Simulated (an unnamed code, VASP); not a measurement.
# AlGa3N4: VASP beside the unnamed code

The input POSCAR:

```
AlGa3N4
1.0
    5.3537220485      0.0575228595      0.1101572945
    0.0354099318      3.2369686835     -0.0103231630
    0.1135365716     -0.0179144178      5.6344101584
Al Ga N
1 3 4
Direct
    0.0566055876      0.5728567452      0.6350882928
    0.4690234866      0.4748530911      0.3330441295
    0.5459664247     -0.1884113610      0.8435767504
    0.9904725433      0.1225592491      0.2506922181
    0.0868350658      0.4753202701      0.2629817211
    0.0939982867      0.1112649512      0.8735329272
    0.6150495047      0.0085173436      0.1658240843
    0.6296491105      0.4230397107      0.6352608765
```

Contents of INCAR.step1:

```
PREC = Accurate
ENCUT = 520
ISMEAR = 0
SIGMA = 0.05
LREAL = False
LASPH = True
NELM = 80
NBANDS = 41
GGA = PE
ALGO = Normal
EDIFF = 1E-4
LWAVE = True
LCHARG = False
```

INCAR.step2

```
PREC = Accurate
ENCUT = 520
EDIFF = 1E-6
ISMEAR = 0
SIGMA = 0.05
LREAL = False
LASPH = True
NELM = 80
ALGO = Normal
ISIF = 2
LWAVE = False
LCHARG = True
METAGGA = R2SCAN
LMIXTAU = True
LELF = True
LVHAR = True
NBANDS = 41
ISTART = 1
```

The input KPOINTS:

```
regular mesh
0
Gamma
  6 8 4
```

Input for the unnamed code:

```yaml
crystal:
  lattice:
    - [5.3537220485, 0.0575228595, 0.1101572945]
    - [0.0354099318, 3.2369686835, -0.010323163]
    - [0.1135365716, -0.0179144178, 5.6344101584]
  atoms:
    - { symbol: Al, position: [0.0566055876, 0.5728567452, 0.6350882928] }
    - { symbol: Ga, position: [0.4690234866, 0.4748530911, 0.3330441295] }
    - { symbol: Ga, position: [0.5459664247, -0.188411361, 0.8435767504] }
    - { symbol: Ga, position: [0.9904725433, 0.1225592491, 0.2506922181] }
    - { symbol: "N", position: [0.0868350658, 0.4753202701, 0.2629817211] }
    - { symbol: "N", position: [0.0939982867, 0.1112649512, 0.8735329272] }
    - { symbol: "N", position: [0.6150495047, 0.0085173436, 0.1658240843] }
    - { symbol: "N", position: [0.6296491105, 0.4230397107, 0.6352608765] }
basis:
  ecutwfc: 500
kpoints:
  mp_grid: { grid: [6, 8, 4] }
hamiltonian:
  xc: r2scan
scf:
  occupations: { method: gaussian, width: 0.05 }
output:
  forces: true
  stress: true
  eigenvalues: true
  write_density: true
  write_potential: true
  elf: true
  volumetric_format: npy
```

Change from the starting cell: all atoms moved at random (sigma 0.22 Å a component), cell strained at random (sigma 0.03).

Alike in both runs: task single point; functional r2SCAN; k mesh 6 × 8 × 4; occupations gaussian, width 0.05 eV; no spin polarisation.

```csv
,VASP,unnamed code
version,VASP 6.6.1,unnamed code
potentials or method,"VASP PAW PBE potentials, release 64 (Al, Ga_d, N)","scalar-relativistic, plane waves, PAW"
plane-wave cutoff (eV),520,500
valence electrons in the cell,62,62
```

The unnamed code gave:

```
gap on the k mesh at the Fermi level (eV)                     : 0.54
least direct gap on the mesh (eV)                             : 0.70
pressure (GPa)                                                : 25.3
traceless stress, the component that is largest in VASP (GPa) : 54.08
rms of the force components (eV/Å)                            : 16.346
```

Problem. What did VASP give for the same quantities?

Solution. gap on the k mesh at the Fermi level (eV): 0.56; least direct gap on the mesh (eV): 0.72; pressure (GPa): 27.0; traceless stress, the component that is largest in VASP (GPa): 56.11; rms of the force components (eV/Å): 16.920.

VASP's potentials were made for PBE, not for r2SCAN. Atom by atom the forces differ by 0.578 eV/Å (rms over components).

How long it took:

- unnamed code: 14 s of wall time on 2 threads of an AMD EPYC 9R45 (Zen 5), started by `dft run input.yaml --threads 2 --pin off --max-ram 5120MiB --backend cpu --events-out ev --progress --plain --runs-dir out`.

Each time is that of a single run on a shared host, so it is rough. A run may also have computed things that aren't shown. The unnamed code was a development build. These times show the scale of the cost.
